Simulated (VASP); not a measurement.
## PbSeS: relaxation of cell and atoms with PBEsol

The system is PbSeS, a slab with vacuum.

```
Pb S Se
1.0
     3.82364    0.00000    0.00000
    -1.91182    3.31137    0.00000
     0.00000    0.00000   30.60343
Pb S Se
1 1 1
Direct
  0.33333 0.66667 0.29717
  0.66667 0.33333 0.35051
  0.66667 0.33333 0.23457
```

```yaml
Program: VASP 6.6.1
Task: relaxation of cell and atoms
Functional: PBEsol
Potentials_or_basis: VASP PAW PBE potentials, release 64 (Pb_d, S, Se)
Cutoff: 600 eV
k_mesh: 12 × 12 × 1
Occupations: fermi-dirac, width 0.02 eV
Spin: no spin polarisation
Dipole_correction: yes
Further_INCAR_settings: ALGO = Normal; EDIFF = 1e-06; IBRION = 2; EDIFFG = -0.005; NSW = 80; ISIF = 3
```

* Relaxed cell: a = 3.739 Å, b = 3.739 Å, c = 30.493 Å, α = 90.00°, β = 90.00°, γ = 120.00°
* Space group after relaxing (to 0.05 Å): P3m1 (No. 156)
* Energy gained by relaxing: 11.2 meV/atom
* Ionic steps: 13
* Largest force after relaxing: 0.005 eV/Å
* Band gap on the k mesh: zero (band 13 reaches -3.69 eV, above the bottom of band 14 at -4.23 eV)

Forces on the atoms (eV/Å):
```
Pb   0.000  0.000  0.002
S    0.000  0.000  0.003
Se   0.000  0.000 -0.005
```

The path:
```
step  energy change (eV)  largest force (eV/Å)  pressure (GPa)  volume (Å³)
   1              0.0000                0.2587           -0.50       387.48
   2             -0.0273                0.2766            0.19       365.38
   3             -0.0308                0.1348            0.00       370.65
   4             -0.0330                0.0457            0.00       369.73
   5             -0.0332                0.0578            0.00       369.38
   6             -0.0332                0.0615            0.00       369.34
   7             -0.0334                0.0328            0.00       369.30
   8             -0.0334                0.0138            0.00       369.27
   9             -0.0335                0.0142            0.00       369.28
  10             -0.0335                0.0151            0.00       369.28
  11             -0.0334                0.0235            0.00       369.29
  12             -0.0335                0.0150            0.00       369.28
  13             -0.0335                0.0049            0.00       369.22
```

Final structure:
```
Pb S Se
1.0
     3.73918    0.00000    0.00000
    -1.86959    3.23823    0.00000
     0.00000    0.00000   30.49326
Pb S Se
1 1 1
Direct
  0.33333 0.66667 0.29719
  0.66667 0.33333 0.35041
  0.66667 0.33333 0.23465
```

Levels at points of the mesh, in eV from the Fermi level:
| k point | band 10 | band 11 | band 12 | band 13 | band 14 | band 15 | band 16 | band 17 |
| --- | --- | --- | --- | --- | --- | --- | --- | --- |
| (0.00, 0.00, 0.00) | -0.71 | -0.71 | 0.26 | 0.28 | 0.28 | 4.01 | 5.06 | 5.06 |
| (0.50, 0.00, 0.00) | -3.62 | -1.98 | -0.53 | -0.41 | -0.27 | 2.75 | 4.51 | 5.28 |

Wall time 15 min on 1 thread of Intel(R) Xeon(R) 6975P-C (Granite Rapids), with other jobs on the host, peak memory 0.74 GiB.

Caveat: the PAW data sets were made with another functional, which shifts forces and pressure a little; spin-orbit coupling is left out, which moves the levels of the heavy elements.
